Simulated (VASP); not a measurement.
# ZnS (F-43m) in VASP: further runs, part 2 of 2

VASP 6.6.1.

## (3) Vibrations by perturbation theory, PBEsol

This run uses another cell than the first one, of 19.21 Å³/atom.

File INCAR:

```
SYSTEM = ZnS
PREC     = Accurate       ! precision mode
ENCUT    = 520            ! plane-wave cutoff, eV
EDIFF    = 1E-8           ! SCF threshold, eV
ISMEAR   = 0              ! smearing method
SIGMA    = 0.01           ! smearing width, eV
LREAL    = .False.        ! projectors in reciprocal space
LASPH    = .True.         ! aspherical terms in the spheres
NELM     = 60             ! most SCF steps
ALGO     = Normal         ! electronic algorithm
ISIF     = 2              ! what is computed and relaxed
LWAVE    = .False.        ! write WAVECAR
LCHARG   = .False.        ! write CHGCAR
GGA      = PS             ! functional
IBRION   = 8              ! ionic algorithm
NSW      = 1              ! ionic steps
LEPSILON = .True.         ! dielectric tensor by DFPT
```

File KPOINTS:

```
regular mesh
0
Gamma
  10 10 10
  0 0 0
```

File POSCAR:

```
ZnS
1.0
    0.0000000000      2.6782590747      2.6782590747
    2.6782590747      0.0000000000      2.6782590747
    2.6782590747      2.6782590747      0.0000000000
Zn S
1 1
Direct
    0.0000000000      0.0000000000      0.0000000000
    0.7500000000      0.7500000000      0.7500000000
```

Potentials or basis: VASP PAW PBE potentials, release 64 (Zn, S).

Command:

```bash
> cat potpaw_PBE.64/Zn/POTCAR potpaw_PBE.64/S/POTCAR > POTCAR
> mpirun -np 1 vasp_std > vasp.out
```

OUTCAR:

```text
SYSTEM = ZnS
   PREC = Accurate
   ENCUT = 520
   EDIFF = 1E-8
   ISMEAR = 0
   LREAL = .False.
   LASPH = .True.
   NELM = 60
   ISIF = 2
   GGA = PS
   IBRION = 8
   NSW = 1
   LEPSILON = .True.

 ion  position               nearest neighbor table
   1  0.000  0.000  0.000-   2 2.32   2 2.32   2 2.32   2 2.32
   2  0.750  0.750  0.750-   1 2.32   1 2.32   1 2.32   1 2.32

  LATTYP: Found a face centered cubic cell.
 ALAT       =     5.3565181494

  Lattice vectors:

 A1 = (   0.0000000000,   2.6782590747,   2.6782590747)
 A2 = (   2.6782590747,   0.0000000000,   2.6782590747)
 A3 = (   2.6782590747,   2.6782590747,   0.0000000000)

Analysis of symmetry for initial positions (statically):
=====================================================================
 Subroutine PRICEL returns:
 Original cell was already a primitive cell.

 Routine SETGRP: Setting up the symmetry group for a
 face centered cubic supercell.

 Subroutine GETGRP returns: Found 24 space group operations
 (whereof 24 operations were pure point group operations)
 out of a pool of 48 trial point group operations.

The static configuration has the point symmetry T_d .

Analysis of symmetry for dynamics (positions and initial velocities):
=====================================================================
 Subroutine PRICEL returns:
 Original cell was already a primitive cell.

 Routine SETGRP: Setting up the symmetry group for a
 face centered cubic supercell.

 Subroutine GETGRP returns: Found 24 space group operations
 (whereof 24 operations were pure point group operations)
 out of a pool of 48 trial point group operations.

The dynamic configuration has the point symmetry T_d .

 Subroutine INISYM returns: Found 24 space group operations
 (whereof 24 operations are pure point group operations),
 and found     1 'primitive' translations

----------------------------------------------------------------------------------------

                                     Primitive cell

  volume of cell :      38.4227

  direct lattice vectors                    reciprocal lattice vectors
     0.000000000  2.678259075  2.678259075    -0.186688437  0.186688437  0.186688437
     2.678259075  0.000000000  2.678259075     0.186688437 -0.186688437  0.186688437
     2.678259075  2.678259075  0.000000000     0.186688437  0.186688437 -0.186688437

  length of vectors
     3.787630307  3.787630307  3.787630307     0.323353858  0.323353858  0.323353858

  position of ions in fractional coordinates (direct lattice)
     0.000000000  0.000000000  0.000000000
     0.750000000  0.750000000  0.750000000

[... 572 lines left out ...]
 -----------------------------------------------------------------------------
    -0.00038  0.66770  0.00000
     0.66770 -0.00038  0.00000
     0.00000  0.00000  0.00005

--------------------------------------- Ionic step        4  -------------------------------------------

------------------------ aborting loop because EDIFF is reached ----------------------------------------

[... ionic steps 5 to 6 ...]

--------------------------------------- Ionic step        7  -------------------------------------------

 Free energy of the ion-electron system (eV)
  ---------------------------------------------------
  ---------------------------------------------------
  free energy    TOTEN  =        -0.10482524 eV

  energy without entropy =       -0.10482524

------------------------ aborting loop because EDIFF is reached ----------------------------------------

 INTERNAL STRAIN TENSOR  FOR ION    2  DIRECTION 1   (eV/Angst):
 -----------------------------------------------------------------------------
    -0.01665  0.00000  0.00000
     0.00000  0.01652  5.96255
     0.00000  5.96255  0.01652

 MACROSCOPIC STATIC DIELECTRIC TENSOR (including local field effects in DFT)
 ------------------------------------------------------
           6.090228    -0.000000    -0.000000
          -0.000000     6.090228     0.000000
          -0.000000     0.000000     6.090228
 ------------------------------------------------------

 PIEZOELECTRIC TENSOR (including local field effects)  for field in x, y, z        (e  Angst)
          XX          YY          ZZ          XY          YZ          ZX
  --------------------------------------------------------------------------------
  x    -0.00000     0.00000     0.00000    -0.00000     1.61266    -0.00000
  y    -0.00000     0.00000    -0.00000     0.00000    -0.00000     1.61266
  z     0.00000    -0.00000     0.00000     1.61266     0.00000    -0.00000

 PIEZOELECTRIC TENSOR (including local field effects)  for field in x, y, z        (C/m^2)
          XX          YY          ZZ          XY          YZ          ZX
  --------------------------------------------------------------------------------
  x    -0.00000     0.00000     0.00000    -0.00000     0.67246    -0.00000
  y    -0.00000     0.00000    -0.00000     0.00000    -0.00000     0.67246
  z     0.00000    -0.00000     0.00000     0.67246     0.00000    -0.00000

 BORN EFFECTIVE CHARGES (including local field effects) (in |e|, cummulative output)
 ---------------------------------------------------------------------------------
 ion    1
    1     1.96278     0.00000     0.00000
    2     0.00000     1.96278     0.00000
    3    -0.00000    -0.00000     1.96278
 ion    2
    1    -1.96278     0.00000    -0.00000
    2    -0.00000    -1.96278    -0.00000
    3     0.00000     0.00000    -1.96278

 INTERNAL STRAIN TENSOR FOR ION    2 for displacements in x,y,z  (eV/Angst):
          X           Y           Z          XY          YZ          ZX
  --------------------------------------------------------------------------------
  x     0.00000    -0.00000    -0.00000     0.00000     5.96255     0.00000
  y    -0.00000     0.00000    -0.00000     0.00000     0.00000     5.96255
  z    -0.00000    -0.00000     0.00000     5.96255     0.00000     0.00000

 SECOND DERIVATIVES (NOT SYMMETRIZED)
 ------------------------------------
               1X          1Y          1Z          2X          2Y          2Z
  1X    -6.212263    0.000000    0.000000    6.212263    0.000000    0.000000
  1Y     0.000000   -6.212263    0.000000    0.000000    6.212263    0.000000
  1Z     0.000000    0.000000   -6.212263    0.000000    0.000000    6.212263
  2X     6.176572    0.000000    0.000000   -6.176572    0.000000    0.000000
  2Y     0.000000    6.176572    0.000000    0.000000   -6.176572    0.000000
  2Z     0.000000    0.000000    6.176572    0.000000    0.000000   -6.176572

 Eigenvectors and eigenvalues of the dynamical matrix
 ----------------------------------------------------

   1 f  =    8.384238 THz    52.679718 2PiTHz  279.668061 cm-1    34.674405 meV
             X         Y         Z           dx          dy          dz
      0.000000  0.000000  0.000000    -0.574721    0.000000    0.000000
      4.017389  4.017389  4.017389     0.818349    0.000000    0.000000
[... 21 lines left out ...]
   6 f/i=    0.011360 THz     0.071380 2PiTHz    0.378945 cm-1     0.046983 meV
             X         Y         Z           dx          dy          dz
      0.000000  0.000000  0.000000    -0.818349    0.000000    0.000000
      4.017389  4.017389  4.017389    -0.574721    0.000000    0.000000

--------------------------------------------------------------------------------------------------------

 MACROSCOPIC STATIC DIELECTRIC TENSOR IONIC CONTRIBUTION
 ------------------------------------------------------
           2.928987    -0.000000     0.000000
          -0.000000     2.928987    -0.000000
           0.000000    -0.000000     2.928987
 ------------------------------------------------------

 ELASTIC MODULI CONTR FROM IONIC RELAXATION (kBar)
 Direction    XX          YY          ZZ          XY          YZ          ZX
 --------------------------------------------------------------------------------
 XX          -0.0000      0.0000      0.0000     -0.0000     -0.0000     -0.0000
 YY           0.0000     -0.0000     -0.0000     -0.0000      0.0000      0.0000
 ZZ           0.0000     -0.0000     -0.0000      0.0000      0.0000     -0.0000
 XY          -0.0000     -0.0000      0.0000   -239.3066     -0.0000      0.0000
 YZ          -0.0000      0.0000      0.0000     -0.0000   -239.3066      0.0000
 ZX          -0.0000      0.0000     -0.0000      0.0000      0.0000   -239.3066
 --------------------------------------------------------------------------------

 PIEZOELECTRIC TENSOR IONIC CONTR  for field in x, y, z        (C/m^2)
          XX          YY          ZZ          XY          YZ          ZX
  --------------------------------------------------------------------------------
  x    -0.00000     0.00000     0.00000    -0.00000    -0.78779     0.00000
  y    -0.00000     0.00000    -0.00000     0.00000     0.00000    -0.78779
  z    -0.00000    -0.00000     0.00000    -0.78779    -0.00000     0.00000
```

It took 5.6 min on 1 thread of Intel Xeon Platinum 8559C (Emerald Rapids), shared host; peak memory 0.33 GiB.

What came out:

```
Electronic dielectric tensor (diagonal)                 : 6.09
Born charges (mean of the diagonal)                     : Zn +1.96; S -1.96 e
Highest phonon frequency at Γ, LO-TO splitting left out : 280 cm⁻¹
```

Phonon frequencies in cm⁻¹ (negative: imaginary):
| q point | frequencies |
| --- | --- |
| (0.000, 0.000, 0.000) | 0 0 0 280 280 280 |

Electronic dielectric tensor:
```
6.09 0.00 0.00
0.00 6.09 0.00
0.00 0.00 6.09
```

Born effective charge tensors (e):
atom 1, Zn
```
1.96 0.00 0.00
0.00 1.96 0.00
0.00 0.00 1.96
```
atom 2, S
```
-1.96  0.00  0.00
 0.00 -1.96  0.00
 0.00  0.00 -1.96
```

Caveat: the PAW data sets were made with another functional, which shifts forces and pressure a little.

## (4) Vibrations by perturbation theory, PBEsol (19.60 Å³/atom)

This run uses another cell than the first one, of 19.60 Å³/atom.

File INCAR:

```
SYSTEM = ZnS
PREC = Accurate
ENCUT = 520
EDIFF = 1E-8
ISMEAR = 0
SIGMA = 0.01
LREAL = .False.
LASPH = .True.
NELM = 80
ALGO = Normal
ISIF = 2
LWAVE = .False.
LCHARG = .False.
GGA = PS
IBRION = 8
NSW = 1
LEPSILON = .True.
```

KPOINTS is that of step 3.

File POSCAR:

```
ZnS
1.0
    0.0000000000      2.6959964067      2.6959964067
    2.6959964067      0.0000000000      2.6959964067
    2.6959964067      2.6959964067      0.0000000000
Zn S
1 1
Direct
    0.0000000000      0.0000000000      0.0000000000
    0.7500000000      0.7500000000      0.7500000000
```

Potentials or basis: VASP PAW PBE potentials, release 64 (Zn, S).

Command:

```bash
> cat potpaw_PBE.64/Zn/POTCAR potpaw_PBE.64/S/POTCAR > POTCAR
> mpirun -np 1 vasp_std > vasp.out
```

OUTCAR:

```text
SYSTEM = ZnS
   PREC = Accurate
   ENCUT = 520
   EDIFF = 1E-8
   ISMEAR = 0
   LREAL = .False.
   LASPH = .True.
   NELM = 80
   ISIF = 2
   GGA = PS
   IBRION = 8
   NSW = 1
   LEPSILON = .True.

 ion  position               nearest neighbor table
   1  0.000  0.000  0.000-   2 2.33   2 2.33   2 2.33   2 2.33
   2  0.750  0.750  0.750-   1 2.33   1 2.33   1 2.33   1 2.33

  LATTYP: Found a face centered cubic cell.
[... 713 lines left out ...]
      4.043995  4.043995  4.043995     0.000000   -0.818600    0.000000
[... 21 lines left out ...]
   6 f/i=    0.007429 THz     0.046676 2PiTHz    0.247798 cm-1     0.030723 meV
             X         Y         Z           dx          dy          dz
      0.000000  0.000000  0.000000     0.000000    0.000000    0.818600
      4.043995  4.043995  4.043995     0.000000    0.000000    0.574364

--------------------------------------------------------------------------------------------------------

 MACROSCOPIC STATIC DIELECTRIC TENSOR IONIC CONTRIBUTION
 ------------------------------------------------------
           3.173073    -0.000000    -0.000000
          -0.000000     3.173073    -0.000000
          -0.000000    -0.000000     3.173073
 ------------------------------------------------------

 ELASTIC MODULI CONTR FROM IONIC RELAXATION (kBar)
 Direction    XX          YY          ZZ          XY          YZ          ZX
 --------------------------------------------------------------------------------
 XX          -0.0000     -0.0000      0.0000     -0.0000      0.0000     -0.0000
 YY          -0.0000     -0.0000     -0.0000     -0.0000     -0.0000     -0.0000
 ZZ           0.0000     -0.0000     -0.0000      0.0000     -0.0000     -0.0000
 XY          -0.0000     -0.0000      0.0000   -193.7568      0.0000      0.0000
 YZ           0.0000     -0.0000     -0.0000      0.0000   -193.7568      0.0000
 ZX          -0.0000     -0.0000     -0.0000      0.0000      0.0000   -193.7568
 --------------------------------------------------------------------------------

 PIEZOELECTRIC TENSOR IONIC CONTR  for field in x, y, z        (C/m^2)
          XX          YY          ZZ          XY          YZ          ZX
  --------------------------------------------------------------------------------
  x     0.00000    -0.00000    -0.00000     0.00000    -0.73780     0.00000
  y    -0.00000    -0.00000    -0.00000     0.00000     0.00000    -0.73780
  z    -0.00000    -0.00000     0.00000    -0.73780     0.00000     0.00000
```

OSZICAR:

```text
N       E                     dE             d eps       ncg     rms          rms(c)
DAV:   1     0.883612392806E+02    0.88361E+02   -0.91975E+03  1222   0.167E+03
DAV:   2    -0.154757959315E+01   -0.89909E+02   -0.85302E+02  1317   0.280E+02
DAV:   3    -0.790590824382E+01   -0.63583E+01   -0.63201E+01  1512   0.750E+01
[... 179 lines left out ...]
RMM:  10    -0.104865712381E+00   -0.34882E-06   -0.11680E-07  7671   0.123E-04    0.859E-06
RMM:  11    -0.104865803643E+00   -0.91262E-07   -0.85334E-08  8197   0.794E-05    0.110E-05
RMM:  12    -0.104865784800E+00    0.18843E-07   -0.82628E-08  7508   0.591E-05    0.649E-07
RMM:  13    -0.104865784905E+00   -0.10543E-09   -0.10128E-07  5399   0.528E-05    0.465E-07
RMM:  14    -0.104865782612E+00    0.22931E-08   -0.97909E-08  4514   0.517E-05    0.475E-08
 Linear response finished
```

stdout:

```text
POSCAR found type information on POSCAR ZnS
 POSCAR found :  2 types and       2 ions
 scaLAPACK will be used
 -----------------------------------------------------------------------------
|                                                                             |
|                                                                             |
[... 39 lines left out ...]
 first order change of Fermi-energy   0.38715E+00
 force on displaced ion       1 direction 1 :  -5.770   0.000   0.000
 Born effective charge ion    1 direction 1 :   1.987   0.000   0.000
 Linear response progress:
 first order change of Fermi-energy  -0.38685E+00
 force on displaced ion       2 direction 1 :  -5.748   0.000   0.000
 Born effective charge ion    2 direction 1 :  -1.991   0.000   0.000
 Born effective charges drift removed
 Linear response finished
```

It took 5.5 min on 1 thread of Intel Xeon Platinum 8559C (Emerald Rapids), shared host; peak memory 0.35 GiB.

Results:

| Quantity | Value |
| --- | --- |
| Electronic dielectric tensor (diagonal) | 6.10 |
| Born charges (mean of the diagonal) | Zn +1.99; S -1.99 e |
| Highest phonon frequency at Γ, LO-TO splitting left out | 270 cm⁻¹ |

Phonon frequencies in cm⁻¹ (negative: imaginary):
```tsv
q point	frequencies
(0.000, 0.000, 0.000)	0 0 0 270 270 270
```

Electronic dielectric tensor:
```
6.10 0.00 0.00
0.00 6.10 0.00
0.00 0.00 6.10
```

Born effective charge tensors (e):
atom 1, Zn
```
1.99 0.00 0.00
0.00 1.99 0.00
0.00 0.00 1.99
```
atom 2, S
```
-1.99  0.00  0.00
 0.00 -1.99  0.00
 0.00  0.00 -1.99
```

Caveat: the cell stands under pressure or tension, which shifts response properties; the PAW data sets were made with another functional, which shifts forces and pressure a little.

## (5) Elastic constants, PBEsol

This run uses another cell than the first one, of 16.71 Å³/atom.

File INCAR:

```
  ALGO = Normal
  EDIFF = 1E-8
  ENCUT = 600
  GGA = PS
  IBRION = 6
  ISIF = 3
  ISMEAR = 0
  LASPH = T
  LCHARG = F
  LREAL = F
  LWAVE = F
  NELM = 60
  NFREE = 2
  NSW = 1
  POTIM = 0.015
  PREC = Accurate
  SIGMA = 0.01
```

File KPOINTS:

```
k-points
0
Gamma
  10 10 10
```

File POSCAR:

```
ZnS
1.0
    0.0000000000      2.5567047329      2.5567047329
    2.5567047329      0.0000000000      2.5567047329
    2.5567047329      2.5567047329      0.0000000000
Zn S
1 1
Direct
    0.0000000000      0.0000000000      0.0000000000
    0.7500000000      0.7500000000      0.7500000000
```

Command:

```bash
> cat potpaw_PBE.64/Zn/POTCAR potpaw_PBE.64/S/POTCAR > POTCAR
> mpirun -np 1 vasp_std > vasp.out
```

It took 10 min on 1 thread of Intel Xeon Platinum 8559C (Emerald Rapids), shared host; peak memory 0.38 GiB.

Results (log left out):

| Quantity | Value |
| --- | --- |
| Elastic constants C11, C12, C44 | 163, 131, 44 GPa |
| Voigt bulk modulus | 142 GPa |
| Highest phonon frequency at Γ, LO-TO splitting left out | 352 cm⁻¹ |

Phonon frequencies in cm⁻¹ (negative: imaginary):
| q point | frequencies |
| --- | --- |
| (0.000, 0.000, 0.000) | 0 0 0 352 352 352 |

Elastic tensor in Voigt notation (GPa, in the Cartesian axes of the cell as first typed):
```
163 131 131   0   0   0
131 163 131   0   0   0
131 131 163   0   0   0
  0   0   0  44   0   0
  0   0   0   0  44   0
  0   0   0   0   0  44
```

Clamped-ion elastic tensor (GPa):
```
163 131 131   0   0   0
131 163 131   0   0   0
131 131 163   0   0   0
  0   0   0 120   0   0
  0   0   0   0 120   0
  0   0   0   0   0 120
```

Pressure term: the cell is under a pressure of 15.3 GPa, the mean of the first three numbers on OUTCAR's first "in kB" line. By convention, VASP's IBRION = 6 tables give the curvature of the energy in logarithmic strain, while the moduli and stability follow from the slopes of stress against strain. In a stressed cell the two differ by the pressure in the nine constants of the upper-left block (C11, C12, …, C33). So 15.3 GPa was added to those nine, and the others, such as C44, are unchanged. That makes C11 163 GPa in place of 148, and the Voigt bulk modulus 142 GPa in place of 127.

Caveat: the cell is under stress, which shifts elastic constants; the PAW data sets were made with another functional, which shifts forces and pressure a little.
